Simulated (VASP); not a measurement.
# Hf3N in VASP: single point with PBEsol

Aim: the single point of Hf3N with PBEsol.

All numbers are computed with VASP 6.6.1; they aren't measurements. Logs are shortened: lines on timing, memory, paths and dates and some standing lists are left out, and cuts for length are marked.

**1. The cell of the first run**

The cell holds a slab with vacuum, 4 atoms: a = 3.124 Å, b = 3.124 Å, c = 24.102 Å, α = 90.00°, β = 90.00°, γ = 120.00°.

**2. Single point, PBEsol**

INCAR reads:

```
PREC     = Accurate       # precision mode
ENCUT    = 640            # plane-wave cutoff, eV
EDIFF    = 1E-6           # SCF threshold, eV
ISMEAR   = 0              # smearing method
SIGMA    = 0.1            # smearing width, eV
LREAL    = F              # projectors in reciprocal space
LASPH    = T              # aspherical terms in the spheres
NELM     = 300            # most SCF steps
ALGO     = Normal         # electronic algorithm
ISIF     = 2              # what is computed and relaxed
LWAVE    = F              # write WAVECAR
LCHARG   = F              # write CHGCAR
LDIPOL   = T            
IDIPOL   = 3            
DIPOL    = 0.5 0.5 0.497
GGA      = PS             # functional
NBANDS   = 26             # bands
GGA_COMPAT= F            
NELMDL   = -8           
AMIX     = 0.1          
BMIX     = 1E-4         
AMIX_MAG = 0.4          
BMIX_MAG = 1E-4         
KPAR     = 4
```

KPOINTS reads:

```
regular mesh
0
Gamma
  9 9 1
```

POSCAR reads:

```
Hf3N
1.0
    3.1240671824      0.0000000000      0.0000000000
   -1.5620335912      2.7055215431      0.0000000000
    0.0000000000      0.0000000000     24.1015803460
Hf N
3 1
Direct
    0.6666666667      0.3333333333      0.3526739690
    0.3333333333      0.6666666667      0.4515521078
    0.0000000000      0.0000000000      0.5547803509
    0.0000000000      0.0000000000      0.6308401401
```

Potentials or basis: VASP PAW PBE potentials, release 64 (Hf_pv, N).

The run is started by

```
$ cat potpaw_PBE.64/Hf_pv/POTCAR potpaw_PBE.64/N/POTCAR > POTCAR
$ mpirun -np 4 vasp_std > vasp.out
```

OUTCAR:

```text
PREC = Accurate
   ENCUT = 640
   EDIFF = 1E-6
   ISMEAR = 0
   LREAL = F
   LASPH = T
   NELM = 300
   ISIF = 2
   GGA = PS
   NELMDL = -8
   AMIX = 0.1
   AMIX_MAG = 0.4

 ion  position               nearest neighbor table
   1  0.667  0.333  0.353-   2 2.99   2 2.99   2 2.99
   2  0.333  0.667  0.452-   1 2.99   1 2.99   1 2.99   3 3.07   3 3.07   3 3.07
   3  0.000  0.000  0.555-   4 1.83   2 3.07   2 3.07   2 3.07
   4  0.000  0.000  0.631-   3 1.83

  LATTYP: Found a hexagonal cell.
 ALAT       =     3.1240671824
 C/A-ratio  =     7.7148085937

  Lattice vectors:

 A1 = (   3.1240671824,   0.0000000000,   0.0000000000)
 A2 = (  -1.5620335912,   2.7055215431,   0.0000000000)
 A3 = (   0.0000000000,   0.0000000000,  24.1015803460)

Analysis of symmetry for initial positions (statically):
=====================================================================
 Subroutine PRICEL returns:
 Original cell was already a primitive cell.

 Routine SETGRP: Setting up the symmetry group for a
 hexagonal supercell.

 Subroutine GETGRP returns: Found  6 space group operations
 (whereof  6 operations were pure point group operations)
 out of a pool of 24 trial point group operations.

The static configuration has the point symmetry C_3v.

Analysis of symmetry for dynamics (positions and initial velocities):
=====================================================================
 Subroutine PRICEL returns:
 Original cell was already a primitive cell.

 Routine SETGRP: Setting up the symmetry group for a
 hexagonal supercell.

 Subroutine GETGRP returns: Found  6 space group operations
 (whereof  6 operations were pure point group operations)
 out of a pool of 24 trial point group operations.

The dynamic configuration has the point symmetry C_3v.

 Subroutine INISYM returns: Found  6 space group operations
 (whereof  6 operations are pure point group operations),
 and found     1 'primitive' translations

----------------------------------------------------------------------------------------

                                     Primitive cell

  volume of cell :     203.7121

  direct lattice vectors                    reciprocal lattice vectors
[... 80 lines left out ...]
   EDIFFG = 0.1E-04   stopping-criterion for IOM
   NSW    =      0    number of steps for IOM
   IBRION =     -1    ionic relax: 0-MD 1-quasi-New 2-CG
   NFREE  =      0    steps in history (QN), initial steepest desc. (CG)
   ISIF   =      2    stress and relaxation
   ISYM   =      2    0-nonsym 1-usesym 2-fastsym
   POTIM  = 0.5000    time-step for ionic-motion
   TEBEG  =    0.0;   TEEND  =   0.0 temperature during run
   PSTRESS=    0.0 pullay stress
   NELECT =      35.0000    total number of electrons
   NUPDOWN=      -1.0000    fix difference up-down
   EMIN   =  10.00;   EMAX   =-10.00  energy-range for DOS
   EFERMI =   0.00;   METHOD = LEGACY
   ISMEAR =     0;   SIGMA  =   0.10  broadening in eV -4-tet -1-fermi 0-gaus
   EFERMI_NEDOS =   21; number of points for ismear=-14 and -15
   IALGO  =     38    algorithm
   IMIX   =      4    mixing-type and parameters
     AMIX     =   0.10;   BMIX     =  0.00
     AMIX_MAG =   0.40;   BMIX_MAG =  0.00
  volume/ion in A,a.u.               =      50.93       343.68
  Fermi-wavevector in a.u.,A,eV,Ry     =   0.910106  1.719851 11.269605  0.828293
  Thomas-Fermi vector in A             =   2.034229
   LORBIT       =      0    0 simple, 1 ext, 2 COOP (PROOUT), +10 PAW based schemes
   GGA     = PS    functional components
   LHFCALC =     F    Hartree Fock is set to
   AEXX    =    0.0000 exact exchange contribution
   IVDW    =     0    specifies the selected vdW correction
   LEPSILON=     F    determine dielectric tensor
   LRPA    =     F    only Hartree local field effects (RPA)
 non-spin polarized calculation
 Gauss-broadening in eV      SIGMA  =   0.10
  energy-cutoff  :      640.00
  volume of cell :      203.71
 maximum number of plane-waves:      7545
 NGX is ok and might be reduce to    28

 dipolmoment           0.000000      0.000000     -0.110018 electrons x Angstroem

 number of electron      35.0000001 magnetization

 dipolmoment           0.000000      0.000000      0.169015 electrons x Angstroem

 Free energy of the ion-electron system (eV)
  ---------------------------------------------------
  ext. energy  EPLUGINS =         0.00000000
  ---------------------------------------------------
  free energy    TOTEN  =       -35.57038064 eV

  energy without entropy =      -35.54000721  energy(sigma->0) =      -35.55519392

 E-fermi :  -2.5995     XC(G=0):  -4.8397

 val. band max:       -2.6530469370   @ k =   0.1111  -0.0000   0.0000
 cond. band min:      -2.5838438189   @ k =   0.2222   0.0000   0.0000
 fundamental gap:      0.0692031181
 Fermi energy:        -2.5994741558

 k-point     1 :       0.0000    0.0000    0.0000
  band No.  band energies     occupation
      1     -33.4800      2.00000
      2     -32.8332      2.00000
      3     -32.8332      2.00000
      4     -32.8047      2.00000
      5     -32.4990      2.00000
      6     -32.4990      2.00000
[... 337 lines left out ...]
     25       1.4668      0.00000
     26       2.6193      0.00000

------------------------ aborting loop because EDIFF is reached ----------------------------------------

 vacuum level on the upper side and lower side of the slab       (xc-potential included)         1.712        -1.844

  FORCE on cell =-STRESS in cart. coord.  units (eV):
  Direction    XX          YY          ZZ          XY          YZ          ZX
  --------------------------------------------------------------------------------------
  -------------------------------------------------------------------------------------
  Total        1.2617895      1.2617895      0.3972937     -0.0000000      0.0000000      0.0000000
  in kB        9.9238592      9.9238592      3.1246787     -0.0000000      0.0000000      0.0000000
  external PRESSURE =       7.6574657 kB  Pullay stress =       0.0000000 kB

 VOLUME and BASIS-vectors are now :
 -----------------------------------------------------------------------------
  energy-cutoff  :      640.00
  volume of cell :      203.71
      direct lattice vectors                 reciprocal lattice vectors
     3.124067182  0.000000000  0.000000000     0.320095549  0.184807251  0.000000000
    -1.562033591  2.705521543  0.000000000     0.000000000  0.369614503  0.000000000
     0.000000000  0.000000000 24.101580346     0.000000000  0.000000000  0.041491055

 POSITION                                       TOTAL-FORCE (eV/Angst)
 -----------------------------------------------------------------------------------
      1.56203      0.90184      8.50000         0.000000      0.000000      0.039839
     -0.00000      1.80368     10.88312        -0.000000     -0.000000     -0.049296
      0.00000      0.00000     13.37108         0.000000     -0.000000     -0.254962
      0.00000      0.00000     15.20424         0.000000     -0.000000      0.264420
 -----------------------------------------------------------------------------------
    total drift:                               -0.000000     -0.000000     -0.002142

  FREE ENERGIE OF THE ION-ELECTRON SYSTEM (eV)
  ---------------------------------------------------
  free  energy   TOTEN  =       -35.5703806373 eV

  energy  without entropy=      -35.5400072097  energy(sigma->0) =      -35.55519392

 vacuum level on the upper side and lower side of the slab         5.562         1.932
```

stdout:

```text
POSCAR found type information on POSCAR HfN
 POSCAR found :  2 types and       4 ions
 scaLAPACK will be used
 -----------------------------------------------------------------------------
|                                                                             |
|                                                                             |
|     You enforced a specific xc type in the INCAR file but a different       |
|     I HOPE YOU KNOW WHAT YOU ARE DOING!                                     |
|                                                                             |
 -----------------------------------------------------------------------------

 LDA part: xc-table for (Slater+PW92), standard interpolation
 POSCAR, INCAR and KPOINTS ok, starting setup
 FFT: planning ... GRIDC
 FFT: planning ... GRID_SOFT
 FFT: planning ... GRID
 WAVECAR not read
 entering main loop
```

Wall time 3 min (4 MPI ranks of Intel Xeon Platinum 8488C (Sapphire Rapids), shared host); peak memory 0.42 GiB.

What came out:

```yaml
Free_energy: -35.5704 eV
Largest_force: 0.264 eV/Å
Band_gap_on_the_k_mesh: zero (an odd number of electrons rules out a gap without spin polarisation)
```

Forces in eV/Å, atoms in the order of the input:
```
Hf   0.000  0.000  0.040
Hf   0.000  0.000 -0.049
Hf   0.000  0.000 -0.255
N    0.000  0.000  0.264
```

Levels at points of the mesh, in eV from the Fermi level:
```tsv
k point	band 15	band 16	band 17	band 18	band 19	band 20
(0.00, 0.00, 0.00)	0.02	0.48	0.48	1.17	1.17	1.20
```

Caveat: the PAW data sets were made with another functional, which shifts forces and pressure a little; spin-orbit coupling is left out, which moves the levels of the heavy elements.

The gap in the log of VASP goes by the Fermi energy; the results here count the filled bands.